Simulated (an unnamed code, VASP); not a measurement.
**PbS: VASP beside the unnamed code**

INCAR

```
  PREC = Accurate
  ENCUT = 520
  EDIFF = 1E-6
  ISMEAR = 0
  SIGMA = 0.05
  LREAL = F
  LASPH = T
  NELM = 60
  ALGO = Normal
  ISIF = 2
  LWAVE = F
  LCHARG = F
  GGA = PE
  IVDW = 12
  NBANDS = 28
```

The input KPOINTS:

```
regular mesh
0
Gamma
  4 6 6
```

Contents of POSCAR:

```
PbS
1.0
   11.6372253924      0.0000000000      0.0000000000
    0.0000000000      3.0945062809      3.0061807900
    0.0000000000     -3.0945062809      3.0061807900
Pb S
2 2
Direct
    0.6245814000      0.2566380300      0.7566380300
    0.3754186000      0.7566380300      0.2566380300
    0.6136752500      0.7643619700      0.2643619700
    0.3863247500      0.2643619700      0.7643619700
```

Input for the unnamed code:

```yaml
crystal:
  lattice:
    - [11.6372253924, 0.0, 0.0]
    - [0.0, 3.0945062809, 3.00618079]
    - [0.0, -3.0945062809, 3.00618079]
  atoms:
    - { symbol: Pb, position: [0.6245814, 0.25663803, 0.75663803] }
    - { symbol: Pb, position: [0.3754186, 0.75663803, 0.25663803] }
    - { symbol: S, position: [0.61367525, 0.76436197, 0.26436197] }
    - { symbol: S, position: [0.38632475, 0.26436197, 0.76436197] }
basis:
  ecutwfc: 420
kpoints:
  mp_grid: { grid: [4, 6, 6] }
hamiltonian:
  xc: pbe
  dispersion: d3bj
scf:
  occupations: { method: gaussian, width: 0.05 }
output:
  forces: true
  stress: true
  eigenvalues: true
  write_density: true
  write_potential: true
  elf: true
  volumetric_format: npy
```

Change from the starting cell: strain +0.030 along x and y, +0.000 along z, atoms carried along.

Alike in both runs: task single point; functional PBE; dispersion D3(BJ); k mesh 4 × 6 × 6; occupations gaussian, width 0.05 eV; no spin polarisation.

```csv
,VASP,unnamed code
version,VASP 6.6.1,unnamed code
potentials or method,"VASP PAW PBE potentials, release 64 (Pb_d, S)","scalar-relativistic, plane waves, PAW"
plane-wave cutoff (eV),520,420
valence electrons in the cell,40,40
```

VASP gave:

- gap on the k mesh at the Fermi level (eV): 1.98
- least direct gap on the mesh (eV): 1.98
- rms of the force components (eV/Å): 0.202

Q: Which values does the unnamed code return?

A: gap on the k mesh at the Fermi level (eV): 1.97; least direct gap on the mesh (eV): 1.97; rms of the force components (eV/Å): 0.201.

Atom by atom the forces differ by 0.002 eV/Å (rms over components). The unnamed code's warnings: xc potential rough in thin density.

Neither program's run includes spin-orbit coupling.

Run times:

- unnamed code: 8.1 s of wall time on 1 thread (processor not recorded), started by `dft run input.yaml --threads 1 --pin off --max-ram 1228MiB --backend cpu --events-out ev --progress --plain --runs-dir out`.

Each time is that of a single run on a host shared with other jobs, which can slow it. A run may also have computed things that aren't shown. The unnamed code was a development build. These times show the scale of the cost.
